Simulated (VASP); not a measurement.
# BN (P6_3mc) in VASP: vibrations by perturbation theory with LDA

Aim: the vibrations by perturbation theory of BN with LDA.

Everything below comes from runs of VASP 6.6.1. Logs are shortened: lines on timing, memory, paths and dates and some standing lists are left out, and cuts for length are marked.

**1. The cell of the first run**

The structure is hexagonal, space group P6_3mc (No. 186). The conventional cell has a = 2.523 Å, b = 2.523 Å, c = 4.175 Å, α = 90.00°, β = 90.00°, γ = 120.00°. Within 2.1 Å of B (site symmetry 3m) lie 4 N at 1.55 to 1.56 Å. Within 2.1 Å of N (site symmetry 3m) lie 4 B at 1.55 to 1.56 Å.

**2. Vibrations by perturbation theory, LDA**

Input file INCAR:

```
PREC = Accurate
ENCUT = 600
EDIFF = 1E-8
ISMEAR = 0
SIGMA = 0.01
LREAL = F
LASPH = T
NELM = 120
ALGO = Normal
ISIF = 2
LWAVE = F
LCHARG = F
GGA = CA
NBANDS = 16
IBRION = 8
NSW = 1
LEPSILON = T
GGA_COMPAT = F
```

Input file KPOINTS:

```
Automatic mesh
0
Gamma
  8 8 5
```

Input file POSCAR:

```
BN
1.0
    2.5232428761      0.0000000000      0.0000000000
   -1.2616214381      2.1851924307      0.0000000000
    0.0000000000      0.0000000000      4.1751047009
B N
2 2
Direct
    0.6666666667      0.3333333333      0.0003001339
    0.3333333333      0.6666666667      0.5003001339
    0.6666666667      0.3333333333      0.3746998661
    0.3333333333      0.6666666667      0.8746998661
```

Potentials or basis: VASP PAW LDA potentials, release 64 (B, N).

Run with:

```
> cat potpaw_LDA.64/B/POTCAR potpaw_LDA.64/N/POTCAR > POTCAR
> mpirun -np 1 vasp_std > vasp.out
```

OUTCAR:

```text
PREC = Accurate
   ENCUT = 600
   EDIFF = 1E-8
   ISMEAR = 0
   LREAL = F
   LASPH = T
   NELM = 120
   ISIF = 2
   GGA = CA
   IBRION = 8
   NSW = 1
   LEPSILON = T

 ion  position               nearest neighbor table
   1  0.667  0.333  0.000-   4 1.55   4 1.55   4 1.55   3 1.56
   2  0.333  0.667  0.500-   3 1.55   3 1.55   3 1.55   4 1.56
   3  0.667  0.333  0.375-   2 1.55   2 1.55   2 1.55   1 1.56
   4  0.333  0.667  0.875-   1 1.55   1 1.55   1 1.55   2 1.56

  LATTYP: Found a hexagonal cell.
 ALAT       =     2.5232428761
 C/A-ratio  =     1.6546582735

  Lattice vectors:

 A1 = (   2.5232428761,   0.0000000000,   0.0000000000)
 A2 = (  -1.2616214381,   2.1851924307,   0.0000000000)
 A3 = (   0.0000000000,   0.0000000000,   4.1751047009)

Analysis of symmetry for initial positions (statically):
=====================================================================
 Subroutine PRICEL returns:
 Original cell was already a primitive cell.

 Routine SETGRP: Setting up the symmetry group for a
 hexagonal supercell.

 Subroutine GETGRP returns: Found 12 space group operations
 (whereof  6 operations were pure point group operations)
 out of a pool of 24 trial point group operations.

The static configuration has the point symmetry C_3v.
 The point group associated with its full space group is C_6v.

Analysis of symmetry for dynamics (positions and initial velocities):
=====================================================================
 Subroutine PRICEL returns:
 Original cell was already a primitive cell.

 Routine SETGRP: Setting up the symmetry group for a
 hexagonal supercell.

 Subroutine GETGRP returns: Found 12 space group operations
 (whereof  6 operations were pure point group operations)
[... 729 lines left out ...]
 ---------------------------------------------------------------------------------
 ion    1
    1     1.81022    -0.00000     0.00000
    2    -0.00000     1.81022     0.00000
    3     0.00000    -0.00000     1.90387
 ion    2
    1     1.81022    -0.00000     0.00000
    2    -0.00000     1.81022    -0.00000
    3    -0.00000     0.00000     1.90387
 ion    3
    1    -1.81022     0.00000    -0.00000
    2     0.00000    -1.81022     0.00000
    3     0.00000     0.00000    -1.90387
 ion    4
    1    -1.81022     0.00000     0.00000
    2     0.00000    -1.81022    -0.00000
    3     0.00000     0.00000    -1.90387

 INTERNAL STRAIN TENSOR FOR ION    4 for displacements in x,y,z  (eV/Angst):
          X           Y           Z          XY          YZ          ZX
  --------------------------------------------------------------------------------
  x     0.00000    -0.00000    -0.00000    -5.38694    -0.00000     3.10000
  y    -5.38694     5.38694     0.00000    -0.00000     3.31417    -0.00000
  z     1.91590     1.91590    -1.47947    -0.00000     0.00000    -0.00000

 SECOND DERIVATIVES (NOT SYMMETRIZED)
 ------------------------------------
               1X          1Y          1Z          2X          2Y          2Z          3X          3Y          3Z          4X          4Y          4Z
  1X   -26.545392    0.000000    0.000000    0.204606   -0.000000    0.000000    4.884007   -0.000000    0.000000   21.456779   -0.000000   -0.000000
  1Y     0.000000  -26.545392    0.000000   -0.000000    0.204606    0.000000   -0.000000    4.884007    0.000000   -0.000000   21.456779    0.000000
  1Z     0.000000    0.000000  -36.720736    0.000000    0.000000   11.955762    0.000000    0.000000    9.473812    0.000000    0.000000   15.291162
  2X     0.204606   -0.000000    0.000000  -26.545392    0.000000    0.000000   21.456779   -0.000000    0.000000    4.884007   -0.000000    0.000000
  2Y    -0.000000    0.204606    0.000000    0.000000  -26.545392   -0.000000   -0.000000   21.456779    0.000000   -0.000000    4.884007    0.000000
  2Z    -0.000000    0.000000   11.955762    0.000000    0.000000  -36.720736   -0.000000   -0.000000   15.291162    0.000000   -0.000000    9.473812
  3X     4.884959   -0.000000   -0.000000   21.457338   -0.000000    0.000000  -26.743039    0.000000   -0.000000    0.400742   -0.000000    0.000000
  3Y    -0.000000    4.884959    0.000000   -0.000000   21.457338    0.000000    0.000000  -26.743039    0.000000   -0.000000    0.400742    0.000000
  3Z     0.000000    0.000000    9.457603    0.000000    0.000000   15.302890   -0.000000   -0.000000  -39.212611    0.000000    0.000000   14.452117
  4X    21.457338   -0.000000   -0.000000    4.884959   -0.000000    0.000000    0.400742   -0.000000   -0.000000  -26.743039    0.000000   -0.000000
  4Y    -0.000000   21.457338   -0.000000   -0.000000    4.884959   -0.000000   -0.000000    0.400742   -0.000000    0.000000  -26.743039   -0.000000
  4Z    -0.000000    0.000000   15.302890    0.000000   -0.000000    9.457603   -0.000000   -0.000000   14.452117    0.000000    0.000000  -39.212611

 Eigenvectors and eigenvalues of the dynamical matrix
 ----------------------------------------------------

   1 f  =   34.064809 THz   214.035505 2PiTHz 1136.279705 cm-1   140.880665 meV
             X         Y         Z           dx          dy          dz
      1.261621  0.728397  0.001253     0.000000   -0.000000    0.627880
     -0.000000  1.456795  2.088805     0.000000   -0.000000   -0.627880
      1.261621  0.728397  1.564411    -0.000000    0.000000    0.325217
     -0.000000  1.456795  3.651964    -0.000000    0.000000   -0.325217
[... 71 lines left out ...]
  12 f/i=    0.001413 THz     0.008877 2PiTHz    0.047129 cm-1     0.005843 meV
             X         Y         Z           dx          dy          dz
      1.261621  0.728397  0.001253     0.000000   -0.000000   -0.466729
     -0.000000  1.456795  2.088805     0.000000   -0.000000   -0.466729
      1.261621  0.728397  1.564411     0.000000   -0.000000   -0.531191
     -0.000000  1.456795  3.651964     0.000000   -0.000000   -0.531191

--------------------------------------------------------------------------------------------------------

 MACROSCOPIC STATIC DIELECTRIC TENSOR IONIC CONTRIBUTION
 ------------------------------------------------------
           1.955699    -0.000000    -0.000000
          -0.000000     1.955699    -0.000000
          -0.000000    -0.000000     2.301201
 ------------------------------------------------------

 ELASTIC MODULI CONTR FROM IONIC RELAXATION (kBar)
 Direction    XX          YY          ZZ          XY          YZ          ZX
 --------------------------------------------------------------------------------
 XX        -169.7528    128.3862     16.0157      0.0000      0.0000     -0.0000
 YY         128.3862   -169.7528     16.0157      0.0000     -0.0000      0.0000
 ZZ          16.0157     16.0157    -12.4015     -0.0000     -0.0000     -0.0000
 XY           0.0000      0.0000     -0.0000   -149.0695     -0.0000     -0.0000
 YZ           0.0000     -0.0000     -0.0000     -0.0000    -56.8765      0.0000
 ZX          -0.0000      0.0000     -0.0000     -0.0000      0.0000    -48.8795
 --------------------------------------------------------------------------------

 PIEZOELECTRIC TENSOR IONIC CONTR  for field in x, y, z        (C/m^2)
          XX          YY          ZZ          XY          YZ          ZX
  --------------------------------------------------------------------------------
  x    -0.00000     0.00000    -0.00000    -0.00000     0.00000    -0.29093
  y     0.00000    -0.00000    -0.00000    -0.00000    -0.31383     0.00000
  z    -0.20529    -0.20529     0.15896     0.00000     0.00000     0.00000
```

OSZICAR:

```text
N       E                     dE             d eps       ncg     rms          rms(c)
DAV:   1     0.422365273597E+02    0.42237E+02   -0.93992E+03   960   0.110E+03
DAV:   2    -0.386174509137E+02   -0.80854E+02   -0.75201E+02  1352   0.232E+02
DAV:   3    -0.411277756682E+02   -0.25103E+01   -0.25033E+01  1128   0.373E+01
DAV:   4    -0.411332843464E+02   -0.55087E-02   -0.55084E-02  1136   0.212E+00
[... 161 lines left out ...]
RMM:   8    -0.255891600707E+00   -0.14488E-05   -0.81955E-09  2218   0.351E-04    0.168E-04
RMM:   9    -0.255891266555E+00    0.33415E-06   -0.18407E-08  2211   0.830E-05    0.108E-05
RMM:  10    -0.255891231873E+00    0.34682E-07   -0.60177E-09  2301   0.121E-05    0.460E-06
RMM:  11    -0.255891244392E+00   -0.12519E-07    0.10786E-10  2200   0.522E-06    0.101E-06
RMM:  12    -0.255891242437E+00    0.19546E-08    0.22824E-09  1666   0.100E-06    0.283E-07
 Linear response finished
```

It took 5.7 min on 1 thread of Intel Xeon 8481C, shared host; peak memory 0.28 GiB.

What came out:

| Quantity | Value |
| --- | --- |
| Electronic dielectric tensor (diagonal) | 4.54, 4.54, 4.68 |
| Born charges (mean of the diagonal) | B +1.84; N -1.84 e |
| Highest phonon frequency at Γ, LO-TO splitting left out | 1136 cm⁻¹ |

Phonon frequencies in cm⁻¹ (negative: imaginary):
```tsv
q point	frequencies
(0.000, 0.000, 0.000)	0 0 0 476 476 987 987 988 1051 1084 1084 1136
```

Electronic dielectric tensor:
```
4.54 0.00 0.00
0.00 4.54 0.00
0.00 0.00 4.68
```

Born effective charge tensors (e):
atom 1, B
```
1.81 0.00 0.00
0.00 1.81 0.00
0.00 0.00 1.90
```
atom 2, B
```
1.81 0.00 0.00
0.00 1.81 0.00
0.00 0.00 1.90
```
atom 3, N
```
-1.81  0.00  0.00
 0.00 -1.81  0.00
 0.00  0.00 -1.90
```
atom 4, N
```
-1.81  0.00  0.00
 0.00 -1.81  0.00
 0.00  0.00 -1.90
```
